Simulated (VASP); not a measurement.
# HgS (P3_221) in VASP: vibrations by perturbation theory with LDA

Aim: the vibrations by perturbation theory of HgS with LDA.

Program: VASP 6.6.1. These are calculated values, not measurements. Logs are shortened: lines on timing, memory, paths and dates and some standing lists are left out, and cuts for length are marked.

### 1 The cell of the first run

Symmetry: P3_221, No. 154, trigonal system. Conventional cell: a = 4.056 Å, b = 4.056 Å, c = 9.330 Å, α = 90.00°, β = 90.00°, γ = 120.00°. Hg (site symmetry 2) has 6 S at 2.38 to 3.21 Å within 3.3 Å. Within 3.3 Å of S (site symmetry 2) lie 6 Hg at 2.38 to 3.21 Å.

### 2 Vibrations by perturbation theory, LDA (22.16 Å³/atom)

The input, INCAR:

```
PREC = Accurate
ENCUT = 500
EDIFF = 1E-8
ISMEAR = 0
SIGMA = 0.01
LREAL = F
LASPH = T
NELM = 120
ALGO = Normal
ISIF = 2
LWAVE = F
LCHARG = F
GGA = CA
IBRION = 8
NSW = 1
GGA_COMPAT = F
```

The input, KPOINTS:

```
Automatic mesh
0
Gamma
  6 6 2
```

The input, POSCAR:

```
HgS
1.0
    4.0561440578      0.0000000000      0.0000000000
   -2.0280720289      3.5127237955      0.0000000000
    0.0000000000      0.0000000000      9.3301408353
Hg S
3 3
Direct
    0.6956351541      0.0000000000      0.6666666667
    0.0000000000      0.6956351541      0.3333333333
    0.3043648459      0.3043648459      0.0000000000
    0.5116652526      0.0000000000      0.1666666667
    0.0000000000      0.5116652526      0.8333333333
    0.4883347474      0.4883347474      0.5000000000
```

Potentials or basis: VASP PAW LDA potentials, release 64 (Hg, S).

The run is started by

```
$ cat potpaw_LDA.64/Hg/POTCAR potpaw_LDA.64/S/POTCAR > POTCAR
$ mpirun -np 1 vasp_std > vasp.out
```

OUTCAR:

```text
PREC = Accurate
   ENCUT = 500
   EDIFF = 1E-8
   ISMEAR = 0
   LREAL = F
   LASPH = T
   NELM = 120
   ISIF = 2
   GGA = CA
   IBRION = 8
   NSW = 1

 ion  position               nearest neighbor table
   1  0.696  0.000  0.667-   5 2.38   6 2.38   5 2.95   6 2.95   5 3.21   6 3.21   3 3.77   2 3.77

   2  0.000  0.696  0.333-   4 2.38   6 2.38   4 2.95   6 2.95   4 3.21   6 3.21   3 3.77   1 3.77

   3  0.304  0.304  0.000-   5 2.38   4 2.38   5 2.95   4 2.95   4 3.21   5 3.21   1 3.77   2 3.77

   4  0.512  0.000  0.167-   2 2.38   3 2.38   2 2.95   3 2.95   2 3.21   3 3.21
   5  0.000  0.512  0.833-   1 2.38   3 2.38   1 2.95   3 2.95   1 3.21   3 3.21
   6  0.488  0.488  0.500-   2 2.38   1 2.38   2 2.95   1 2.95   1 3.21   2 3.21

  LATTYP: Found a hexagonal cell.
 ALAT       =     4.0561440578
 C/A-ratio  =     2.3002488823

  Lattice vectors:

 A1 = (   4.0561440578,   0.0000000000,   0.0000000000)
 A2 = (  -2.0280720289,   3.5127237955,   0.0000000000)
 A3 = (   0.0000000000,   0.0000000000,   9.3301408353)

Analysis of symmetry for initial positions (statically):
=====================================================================
 Subroutine PRICEL returns:
 Original cell was already a primitive cell.

 Routine SETGRP: Setting up the symmetry group for a
 hexagonal supercell.

 Subroutine GETGRP returns: Found  6 space group operations
 (whereof  2 operations were pure point group operations)
 out of a pool of 24 trial point group operations.

The static configuration has the point symmetry C_2 .
 The point group associated with its full space group is D_3 .

Analysis of symmetry for dynamics (positions and initial velocities):
=====================================================================
 Subroutine PRICEL returns:
 Original cell was already a primitive cell.

 Routine SETGRP: Setting up the symmetry group for a
 hexagonal supercell.

 Subroutine GETGRP returns: Found  6 space group operations
 (whereof  2 operations were pure point group operations)
 out of a pool of 24 trial point group operations.

The dynamic configuration has the point symmetry C_2 .
 The point group associated with its full space group is D_3 .

 Subroutine INISYM returns: Found  6 space group operations
 (whereof  2 operations are pure point group operations),
 and found     1 'primitive' translations

----------------------------------------------------------------------------------------

                                     Primitive cell
[... 657 lines left out ...]
      2.82160      0.00000      6.22009        -0.024240      0.000000     -0.000000
     -1.41080      2.44357      3.11005         0.012120     -0.020993      0.000000
      0.61727      1.06915      0.00000         0.012120      0.020993      0.000000
      2.07539      0.00000      1.55502         0.119686      0.000000      0.000000
     -1.03769      1.79734      7.77512        -0.059843      0.103651     -0.000000
      0.99038      1.71539      4.66507        -0.059843     -0.103651      0.000000
 -----------------------------------------------------------------------------------
    total drift:                               -0.000001     -0.000002     -0.000000

  FREE ENERGIE OF THE ION-ELECTRON SYSTEM (eV)
  ---------------------------------------------------
  free  energy   TOTEN  =       -17.8495276983 eV

  energy  without entropy=      -17.8495276983  energy(sigma->0) =      -17.84952770

[... ionic steps 2 to 12 ...]

--------------------------------------- Ionic step       13  -------------------------------------------

------------------------ aborting loop because EDIFF is reached ----------------------------------------

--------------------------------------- Ionic step       14  -------------------------------------------

------------------------ aborting loop because EDIFF is reached ----------------------------------------

--------------------------------------- Ionic step       15  -------------------------------------------

 Free energy of the ion-electron system (eV)
  ---------------------------------------------------
  ---------------------------------------------------
  free energy    TOTEN  =        -0.12410420 eV

  energy without entropy =       -0.12410420

------------------------ aborting loop because EDIFF is reached ----------------------------------------

 INTERNAL STRAIN TENSOR  FOR ION    4  DIRECTION 3   (eV/Angst):
 -----------------------------------------------------------------------------
     0.00787  6.78997 -9.89768
     6.78219 -0.02361 -0.04519
    -9.78579  0.03578  0.02775

 INTERNAL STRAIN TENSOR FOR ION    6 for displacements in x,y,z  (eV/Angst):
          X           Y           Z          XY          YZ          ZX
  --------------------------------------------------------------------------------
  x     6.18309     1.32481     4.36819     2.38759    -0.77837    -3.55037
  y     4.01736     8.98670     7.56593     0.49596     3.12220    -3.11160
  z    -5.87692     5.87692     0.00000    -3.39693     8.47474     4.94884

 SECOND DERIVATIVES (NOT SYMMETRIZED)
 ------------------------------------
               1X          1Y          1Z          2X          2Y          2Z          3X          3Y          3Z          4X          4Y          4Z          5X          5Y          5Z          6X          6Y          6Z
  1X    -1.050106    0.000000    0.000000    0.115108   -0.135833   -0.133421    0.115108    0.135833    0.133421   -0.082365    0.000000    0.000000    0.451127   -0.336410   -0.017174    0.451127    0.336410    0.017174
  1Y    -0.000000   -9.817144   -7.645705   -0.081894   -0.012966   -0.030876    0.081894   -0.012966   -0.030876    0.000000   -0.130436   -0.162509    0.524261    4.986755    3.934983   -0.524261    4.986755    3.934983
  1Z    -0.000000   -7.648808   -9.737743   -0.038964    0.130170    1.410788    0.038964    0.130170    1.410788    0.000000   -0.022348   -0.597158    0.480861    3.705408    3.756663   -0.480861    3.705408    3.756663
  2X     0.113332   -0.082920   -0.039971   -7.625384   -3.796239    6.621375   -0.075226   -0.027995    0.093450    3.771507    2.441283   -3.416382   -0.118418   -0.020815    0.140737    3.934190    1.486686   -3.399208
  2Y    -0.136859   -0.011189    0.130984   -3.796239   -3.241865    3.822852    0.025944    0.177369   -0.100108    1.580612    1.666376   -1.952619   -0.020815   -0.094383    0.081255    2.347357    1.503693   -1.982364
  2Z    -0.132213   -0.031341    1.410788    6.624062    3.824404   -9.737743   -0.093249   -0.098829    1.410788   -2.968547   -2.269141    3.756663    0.019354    0.011174   -0.597158   -3.449407   -1.436266    3.756663
  3X     0.113332    0.082920    0.039971   -0.075226    0.027995   -0.093450   -7.625384    3.796239   -6.621375    3.771507   -2.441283    3.416382    3.934190   -1.486686    3.399208   -0.118418    0.020815   -0.140737
  3Y     0.136859   -0.011189    0.130984   -0.025944    0.177369   -0.100108    3.796239   -3.241865    3.822852   -1.580612    1.666376   -1.952619   -2.347357    1.503693   -1.982364    0.020815   -0.094383    0.081255
  3Z     0.132213   -0.031341    1.410788    0.093249   -0.098829    1.410788   -6.624062    3.824404   -9.737743    2.968547   -2.269141    3.756663    3.449407   -1.436266    3.756663   -0.019354    0.011174   -0.597158
  4X    -0.080282    0.000000    0.000000    3.772145    1.579870   -2.966295    3.772145   -1.579870    2.966295   -7.205183    0.000000    0.000000   -0.129412    0.099013   -0.164470   -0.129412   -0.099013    0.164470
  4Y     0.000000   -0.128729   -0.022988    2.441935    1.664297   -2.270728   -2.441935    1.664297   -2.270728    0.000000   -3.829931    4.045388    0.667293    0.315033    0.259528   -0.667293    0.315033    0.259528
  4Z     0.000000   -0.160857   -0.596075   -3.417399   -1.952260    3.755516    3.417399   -1.952260    3.755516    0.000000    4.042624   -9.082474   -0.305623    0.011376    1.083759    0.305623    0.011376    1.083759
  5X     0.449766    0.523759    0.483360   -0.116617   -0.020978    0.019908    3.932752   -2.349208    3.449656   -0.127899    0.668167   -0.306993   -4.673744    1.461527   -3.503409    0.535742   -0.283267   -0.142523
  5Y    -0.338306    4.986676    3.704251   -0.020978   -0.092394    0.011494   -1.487144    1.503690   -1.433523    0.099887    0.313520    0.012672    1.461527   -6.361370   -2.022694    0.285014   -0.350121   -0.272200
  5Z    -0.017993    3.935684    3.755516    0.139306    0.080428   -0.596075    3.399406   -1.983425    3.755516   -0.162663    0.258989    1.083759   -3.501015   -2.021312   -9.082474    0.142960   -0.270365    1.083759
  6X     0.449766   -0.523759   -0.483360    3.932752    2.349208   -3.449656   -0.116617    0.020978   -0.019908   -0.127899   -0.668167    0.306993    0.535742    0.283267    0.142523   -4.673744   -1.461527    3.503409
  6Y     0.338306    4.986676    3.704251    1.487144    1.503690   -1.433523    0.020978   -0.092394    0.011494   -0.099887    0.313520    0.012672   -0.285014   -0.350121   -0.272200   -1.461527   -6.361370   -2.022694
  6Z     0.017993    3.935684    3.755516   -3.399406   -1.983425    3.755516   -0.139306    0.080428   -0.596075    0.162663    0.258989    1.083759   -0.142960   -0.270365    1.083759    3.501015   -2.021312   -9.082474

 Eigenvectors and eigenvalues of the dynamical matrix
 ----------------------------------------------------

   1 f  =   10.030840 THz    63.025627 2PiTHz  334.592810 cm-1    41.484203 meV
             X         Y         Z           dx          dy          dz
      2.821596  0.000000  6.220094    -0.000000   -0.191582   -0.161269
     -1.410798  2.443574  3.110047     0.165915    0.095791   -0.161269
      0.617274  1.069150  0.000000    -0.165915    0.095791   -0.161269
      2.075388  0.000000  1.555023     0.000000   -0.328558    0.403326
     -1.037694  1.797339  7.775117     0.284539    0.164279    0.403326
      0.990378  1.715385  4.665070    -0.284539    0.164279    0.403326
[... 145 lines left out ...]
  18 f/i=    0.001807 THz     0.011355 2PiTHz    0.060283 cm-1     0.007474 meV
             X         Y         Z           dx          dy          dz
      2.821596  0.000000  6.220094    -0.085871   -0.529858    0.000160
     -1.410798  2.443574  3.110047    -0.086741   -0.528792   -0.000102
      0.617274  1.069150  0.000000    -0.085383   -0.528571   -0.000057
      2.075388  0.000000  1.555023    -0.034421   -0.211712   -0.000003
     -1.037694  1.797339  7.775117    -0.034392   -0.211748    0.000002
      0.990378  1.715385  4.665070    -0.034438   -0.211755    0.000001

--------------------------------------------------------------------------------------------------------

 ELASTIC MODULI CONTR FROM IONIC RELAXATION (kBar)
 Direction    XX          YY          ZZ          XY          YZ          ZX
 --------------------------------------------------------------------------------
 XX        -490.8041   -266.3022   -472.2027     -0.0000    125.2900     -0.0000
 YY        -266.3022   -490.8041   -472.2027     -0.0000   -125.2900     -0.0000
 ZZ        -472.2027   -472.2027   -598.4252      0.0000     -0.0000     -0.0000
 XY          -0.0000     -0.0000     -0.0000   -113.1387      0.0000    135.0304
 YZ         125.2900   -125.2900     -0.0000     -0.0000   -255.4397      0.0000
 ZX           0.0000     -0.0000      0.0000    135.0304     -0.0000   -263.9226
 --------------------------------------------------------------------------------
```

It took 31 min on 1 thread of Intel Xeon 8259CL, shared host; peak memory 0.55 GiB.

Results:

```
Highest phonon frequency at Γ, LO-TO splitting left out : 335 cm⁻¹
```

Phonon frequencies in cm⁻¹ (negative: imaginary):
| q point | frequencies |
| --- | --- |
| (0.000, 0.000, 0.000) | 0 0 0 29 41 41 41 83 83 115 115 115 242 270 270 331 331 335 |

Caveat: spin-orbit coupling is left out, which moves the levels of the heavy elements.
